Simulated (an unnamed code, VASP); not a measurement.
**ZnSe in VASP and in the unnamed code**

```
CELL_PARAMETERS angstrom
0.00000 2.74266 2.91431
2.91431 0.00000 2.91431
2.91431 2.74266 0.00000
ATOMIC_POSITIONS crystal
Zn 0.00000 0.00000 0.00000
Se 0.75000 0.75000 0.75000
```

Alike in both runs: task single point; functional LDA; k mesh 10 × 10 × 10; occupations gaussian, width 0.05 eV; no spin polarisation.

```csv
,VASP,unnamed code
version,VASP 6.6.1,unnamed code
potentials or method,"VASP PAW LDA potentials, release 64 (Zn, Se), cutoff 520 eV","scalar-relativistic, plane waves, PAW"
valence electrons in the cell,18,28
```

|  | VASP | unnamed code | unnamed code less VASP |
| --- | --- | --- | --- |
| gap on the k mesh at the Fermi level (eV) | 0.83 | 0.80 | -0.038 |
| least direct gap on the mesh (eV) | 0.83 | 0.80 | -0.038 |
| pressure (GPa) | -4.4 | -4.7 | -0.28 |
| traceless stress, the component that is largest in VASP (GPa) | 1.46 | 1.47 | +0.013 |

LDA's correlation is that of Perdew and Zunger in VASP and of Perdew and Wang (1992) in the unnamed code. VASP's potentials hold 18 valence electrons a cell and the unnamed code's 28, so a difference there can come from the potentials and not from the codes.

How long it took:

|  | VASP | unnamed code |
| --- | --- | --- |
| wall time | not given | 6.5 s |
| run on | 1 core | 1 thread |
| processor | Intel Xeon 6975P-C (Granite Rapids) | Intel Xeon 6975P-C (Granite Rapids) |
| launch command | `mpirun -np 1 vasp_std > vasp.out` | `dft run input.yaml --threads 1 --pin off --max-ram 2048MiB --backend cpu --events-out ev --progress --plain --runs-dir out` |

Each run was timed once on a shared host, so it is rough. A time includes anything else that the run computed. The unnamed code was a development build.
